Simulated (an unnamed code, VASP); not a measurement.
Sr: VASP beside the unnamed code

Contents of INCAR:

```
SYSTEM = Sr
  ALGO = Fast
  EDIFF = 1E-6
  ENCUT = 520
  GGA = PE
  ISIF = 2
  ISMEAR = 0
  LASPH = .True.
  LCHARG = .True.
  LELF = .True.
  LREAL = .False.
  LVHAR = .True.
  LWAVE = .False.
  NBANDS = 17
  NELM = 60
  PREC = Accurate
  SIGMA = 0.15
```

File KPOINTS:

```
k-points
0
Gamma
  12 12 6
  0 0 0
```

Contents of POSCAR:

```
Sr
1.0
    4.1930708426      0.0000000000      0.0000000000
   -2.0965354213      3.6313058696      0.0000000000
    0.0000000000      0.0000000000      7.2587820429
Sr
2
Direct
    0.3333333333      0.6666666667      0.2500000000
    0.6666666667      0.3333333333      0.7500000000
```

Input for the unnamed code:

```yaml
crystal:
  lattice:
    - [4.1930708426, 0.0, 0.0]
    - [-2.0965354213, 3.6313058696, 0.0]
    - [0.0, 0.0, 7.2587820429]
  atoms:
    - { symbol: Sr, position: [0.3333333333, 0.6666666667, 0.25] }
    - { symbol: Sr, position: [0.6666666667, 0.3333333333, 0.75] }
basis:
  ecutwfc: 420
kpoints:
  mp_grid: { grid: [12, 12, 6] }
hamiltonian:
  xc: pbe
scf:
  occupations: { method: gaussian, width: 0.15 }
output:
  forces: true
  stress: true
  eigenvalues: true
```

Change from the starting cell: strain +e along x and -e along y +0.0000, strain +e along z and -e/2 along x and y +0.0350.

Alike in both runs: task single point; functional PBE; k mesh 12 × 12 × 6; occupations gaussian, width 0.15 eV; no spin polarisation.

|  | VASP | unnamed code |
| --- | --- | --- |
| version | VASP 6.6.1 | unnamed code |
| potentials or method | VASP PAW PBE potentials, release 64 (Sr_sv) | scalar-relativistic, plane waves, PAW |
| plane-wave cutoff (eV) | 520 | 420 |
| valence electrons in the cell | 20 | 20 |

|  | VASP | unnamed code | unnamed code less VASP |
| --- | --- | --- | --- |
| gap on the k mesh at the Fermi level (eV) | none | none | - |
| pressure (GPa) | 0.0 | 0.0 | 0.00 |
| traceless stress, the component that is largest in VASP (GPa) | -0.81 | -0.81 | +0.001 |

A gap of «none» marks a metal or a gap that the smearing closes. With one functional, cell and mesh, what is left measures potentials, basis and numerics.

How long it took:

- unnamed code: 5.8 s of wall time on 1 thread of an Arm Neoverse V1, started by `dft run input.yaml --threads 1 --pin off --max-ram 2048MiB --backend cpu --events-out ev --progress --plain --runs-dir out`.

Each run was timed once on a host shared with other jobs, which can slow it. A run may also have computed things that aren't shown. The unnamed code was a development build. These times show the scale of the cost.
